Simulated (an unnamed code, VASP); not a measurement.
In2O3: VASP beside the unnamed code

File POSCAR:

```
In2O3
1.0
    2.7539365970      1.5899860356      4.8534197018
   -2.7539365970      1.5899860356      4.8534197018
    0.0000000000     -3.1799720712      4.8534197018
In O
4 6
Direct
    0.3570704133      0.3570704133      0.3570704133
    0.1429295867      0.1429295867      0.1429295867
    0.6429295867      0.6429295867      0.6429295867
    0.8570704133      0.8570704133      0.8570704133
    0.5465740326      0.9534259674      0.2500000000
    0.2500000000      0.5465740326      0.9534259674
    0.9534259674      0.2500000000      0.5465740326
    0.4534259674      0.0465740326      0.7500000000
    0.7500000000      0.4534259674      0.0465740326
    0.0465740326      0.7500000000      0.4534259674
```

Contents of INCAR.step1:

```
SYSTEM = In2O3
  ALGO = Normal
  EDIFF = 1E-4
  ENCUT = 520
  GGA = PE
  ISMEAR = 0
  LASPH = .TRUE.
  LCHARG = .FALSE.
  LREAL = .FALSE.
  LWAVE = .TRUE.
  NBANDS = 55
  NELM = 100
  PREC = Accurate
  SIGMA = 0.02
```

Contents of INCAR.step2:

```
SYSTEM = In2O3
  ALGO = Normal
  EDIFF = 1E-6
  ENCUT = 520
  ISIF = 2
  ISMEAR = 0
  ISTART = 1
  LASPH = .TRUE.
  LCHARG = .FALSE.
  LMIXTAU = .TRUE.
  LREAL = .FALSE.
  LWAVE = .FALSE.
  METAGGA = R2SCAN
  NBANDS = 55
  NELM = 100
  PREC = Accurate
  SIGMA = 0.02
```

File KPOINTS:

```
k-points
0
G
  6 6 6
  0 0 0
```

Input for the unnamed code:

```yaml
crystal:
  lattice:
    - [2.7539365982, 1.5899860363, 4.8534197012]
    - [-2.7539365982, 1.5899860363, 4.8534197012]
    - [0.0, -3.1799720726, 4.8534197012]
  atoms:
    - { symbol: In, position: [0.3570704134, 0.3570704134, 0.3570704134] }
    - { symbol: In, position: [0.1429295866, 0.1429295866, 0.1429295866] }
    - { symbol: In, position: [0.6429295866, 0.6429295866, 0.6429295866] }
    - { symbol: In, position: [0.8570704134, 0.8570704134, 0.8570704134] }
    - { symbol: O, position: [0.5465740328, 0.9534259672, 0.25] }
    - { symbol: O, position: [0.25, 0.5465740328, 0.9534259672] }
    - { symbol: O, position: [0.9534259672, 0.25, 0.5465740328] }
    - { symbol: O, position: [0.4534259672, 0.0465740328, 0.75] }
    - { symbol: O, position: [0.75, 0.4534259672, 0.0465740328] }
    - { symbol: O, position: [0.0465740328, 0.75, 0.4534259672] }
basis:
  ecutwfc: 500
kpoints:
  mp_grid: { grid: [6, 6, 6] }
  band_path:
    path:
      - [[0.0, 0.0, 0.0], [0.5, 0.5, 0.5], [0.76178498, 0.23821502, 0.5]]
      - [[0.5, -0.23821502, 0.23821502], [0.5, 0.0, 0.0], [0.0, 0.0, 0.0], [0.36910751, -0.36910751, 0.0]]
      - [[0.63089249, 0.0, 0.36910751], [0.5, 0.0, 0.5], [0.0, 0.0, 0.0]]
    npoints: 14
hamiltonian:
  xc: r2scan
scf:
  occupations: { method: gaussian, width: 0.02 }
  n_extra_bands: 25
output:
  forces: true
  stress: true
  eigenvalues: true
  populations: true
  dos: { projected: true, de: 0.02, nscf_kmesh: { grid: [9, 9, 9] } }
  bader: true
  write_density: true
  write_potential: true
  elf: true
  volumetric_format: npy
```

Alike in both runs: task single point; functional r2SCAN; k mesh 6 × 6 × 6; occupations gaussian, width 0.02 eV; no spin polarisation.

|  | VASP | unnamed code |
| --- | --- | --- |
| version | VASP 6.6.1 | unnamed code |
| potentials or method | VASP PAW PBE potentials, release 64 (In_d, O) | scalar-relativistic, plane waves, PAW |
| plane-wave cutoff (eV) | 520 | 500 |
| valence electrons in the cell | 88 | 88 |

```csv
,VASP,unnamed code,unnamed code less VASP
gap on the k mesh at the Fermi level (eV),1.81,1.80,-0.009
least direct gap on the mesh (eV),1.85,1.84,-0.009
pressure (GPa),1.1,0.0,-1.08
"traceless stress, the component that is largest in VASP (GPa)",-0.08,0.01,+0.090
rms of the force components (eV/Å),0.008,0.001,-0.0073
```

VASP's potentials were made for PBE, not for r2SCAN. Atom by atom the forces differ by 0.008 eV/Å (rms over components). With one functional, cell and mesh, what is left measures potentials, basis and numerics.

How long it took:

- unnamed code: 47 s of wall time on 2 threads of an AMD EPYC 9R45 (Zen 5), started by `dft run input.yaml --threads 2 --pin off --max-ram 5120MiB --backend cpu --events-out ev --progress --plain --runs-dir out`.

Each run was timed once on a shared host, so it is rough. A run may also have computed things that aren't shown. The unnamed code was a development build.
